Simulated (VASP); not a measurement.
Input of a VASP 6.6.1 run:

The input INCAR:

```
ALGO     = Normal         # electronic algorithm
EDIFF    = 1E-7           # SCF threshold, eV
ENCUT    = 520            # plane-wave cutoff, eV
GGA      = RP             # functional
ISIF     = 2              # what is computed and relaxed
ISMEAR   = -1             # smearing method
LASPH    = True           # aspherical terms in the spheres
LCHARG   = True           # write CHGCAR
LELF     = True           # ELF
LREAL    = False          # projectors in reciprocal space
LVHAR    = True         
LWAVE    = False          # write WAVECAR
NBANDS   = 32             # bands
NELM     = 60             # most SCF steps
PREC     = Accurate       # precision mode
SIGMA    = 0.1            # smearing width, eV
```

Contents of KPOINTS:

```
k-points
0
Gamma
  19 19 5
```

Contents of POSCAR:

```
Cr
1.0
    2.4504771811      0.0000000000      0.0000000000
   -1.2252385906      2.1221754902      0.0000000000
    0.0000000000      0.0000000000      8.6114983552
Cr
4
Direct
    1.0000000000      1.0000000000      1.0000000000
    0.0000000000      0.0000000000      0.5000000000
    0.3333333333      0.6666666667      0.2500000000
    0.6666666667      0.3333333333      0.7500000000
```

Potentials or basis: VASP PAW PBE potentials, release 64 (Cr_pv).

Run with:

```sh
$ cat potpaw_PBE.64/Cr_pv/POTCAR > POTCAR
$ mpirun -np 1 vasp_std > vasp.out
```

(1) Predict the band gap on the k mesh.

(2) Predict the pressure.

Answers

(1) zero (band 24 reaches 12.36 eV, above the bottom of band 25 at 10.97 eV).

(2) 21.6 GPa.

Caveat: the PAW data sets were made with another functional, which shifts forces and pressure a little; the run has no spin polarisation.

Cost: the RPBE single point behind this (4 atoms in its input) took 73 s (wall time) on one MPI rank of AMD EPYC 9R45 (Zen 5). The host was shared with other jobs.
